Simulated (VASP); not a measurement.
Set up this calculation in VASP 6.6.1, as the native input.

```
Task                   : single point
Functional             : PBE
Potentials or basis    : VASP PAW PBE potentials, release 64 (Fe, F, I)
Cutoff                 : 520 eV
k mesh                 : 12 × 12 × 1
Occupations            : gaussian, width 0.01 eV
Spin                   : no spin polarisation
Dipole correction      : yes
Further INCAR settings : ALGO = Normal; EDIFF = 1e-07; NBANDS = 18
```

The structure of FeIF lies in POSCAR:

```
FeIF
1.0
    3.5056680154      0.0000000000      0.0000000000
   -1.7528340077      3.0359975586      0.0000000000
    0.0000000000      0.0000000000     29.5474322416
Fe F I
1 1 1
Direct
    0.3333333333      0.6666666667      0.3065922896
    0.6666666667      0.3333333333      0.3478953564
    0.6666666667      0.3333333333      0.2592973413
```

The input as run:

INCAR

```
ALGO = Normal
DIPOL = 0.5 0.5 0.305
EDIFF = 1E-7
ENCUT = 520
GGA = PE
IDIPOL = 3
ISIF = 2
ISMEAR = 0
LASPH = T
LCHARG = F
LDIPOL = T
LREAL = F
LWAVE = F
NBANDS = 18
NELM = 80
PREC = Accurate
SIGMA = 0.01
```

KPOINTS

```
k-points
0
Gamma
  12 12 1
```

Potentials or basis: VASP PAW PBE potentials, release 64 (Fe, F, I).

Run with:

```sh
$ cat potpaw_PBE.64/Fe/POTCAR potpaw_PBE.64/F/POTCAR potpaw_PBE.64/I/POTCAR > POTCAR
$ mpirun -np 1 vasp_std > vasp.out
```

It gave:

The largest force is 0.357 eV/Å and the band gap on the k mesh is 0.36 eV, indirect (least direct gap 0.42 eV).

Caveat: spin-orbit coupling is left out, which moves the levels of the heavy elements.

Run time: 2 min on 1 thread of Intel(R) Xeon(R) 6975P-C (Granite Rapids) (shared host), peak memory 0.5 GiB.
